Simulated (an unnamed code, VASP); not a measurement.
# One calculation of SiC, two programs

File INCAR:

```
  PREC = Accurate
  ENCUT = 520
  EDIFF = 1E-6
  ISMEAR = 0
  SIGMA = 0.02
  LREAL = False
  LASPH = True
  NELM = 120
  ALGO = Normal
  ISIF = 2
  LWAVE = False
  LCHARG = False
  LDIPOL = True
  IDIPOL = 3
  DIPOL = 0.5 0.5 0.500
  GGA = PE
  IVDW = 12
  NBANDS = 11
  GGA_COMPAT = False
  NELMDL = -8
```

File KPOINTS:

```
Automatic mesh
0
Gamma
  9 9 1
```

File POSCAR:

```
SiC
1.0
    2.9760000000      0.0000000000      0.0000000000
   -1.4880000000      2.5772916017      0.0000000000
    0.0000000000      0.0000000000     28.0000000000
C Si
1 1
Direct
    0.3333333333      0.6666666667      0.5025535714
    0.6666666667      0.3333333333      0.4974464286
```

Input for the unnamed code:

```yaml
crystal:
  lattice:
    - [2.976, 0.0, 0.0]
    - [-1.488, 2.5772916017, 0.0]
    - [0.0, 0.0, 28.0]
  atoms:
    - { symbol: C, position: [0.3333333333, 0.6666666667, 0.5025535714] }
    - { symbol: Si, position: [0.6666666667, 0.3333333333, 0.4974464286] }
  periodic: [true, true, false]
basis:
  ecutwfc: 420
kpoints:
  mp_grid: { grid: [9, 9, 1] }
hamiltonian:
  xc: pbe
  dispersion: d3bj
scf:
  occupations: { method: gaussian, width: 0.02 }
output:
  forces: true
  stress: true
  eigenvalues: true
```

Alike in both runs: task single point; functional PBE; dispersion D3(BJ); k mesh 9 × 9 × 1; occupations gaussian, width 0.02 eV; no spin polarisation.

```csv
,VASP,unnamed code
version,VASP 6.6.1,unnamed code
potentials or method,"VASP PAW PBE potentials, release 64 (C, Si), cutoff 520 eV","scalar-relativistic, plane waves, PAW"
valence electrons in the cell,8,8
```

```tsv
	VASP	unnamed code	unnamed code less VASP
gap on the k mesh at the Fermi level (eV)	2.69	2.70	+0.011
least direct gap on the mesh (eV)	2.79	2.81	+0.012
rms of the force components (eV/Å)	0.381	0.376	-0.0056
```

Atom by atom the forces differ by 0.006 eV/Å (rms over components).

Time and hardware:

- unnamed code: 0.9 s of wall time on 4 threads of an Intel Xeon 6975P-C (Granite Rapids), started by `dft run input.yaml --threads 4 --pin off --max-ram 12288MiB --backend cpu --events-out ev --progress --plain --runs-dir out`.

Each time is that of a single run on a host shared with other jobs, which can slow it. A run may also have computed things that aren't shown. The unnamed code was a development build.
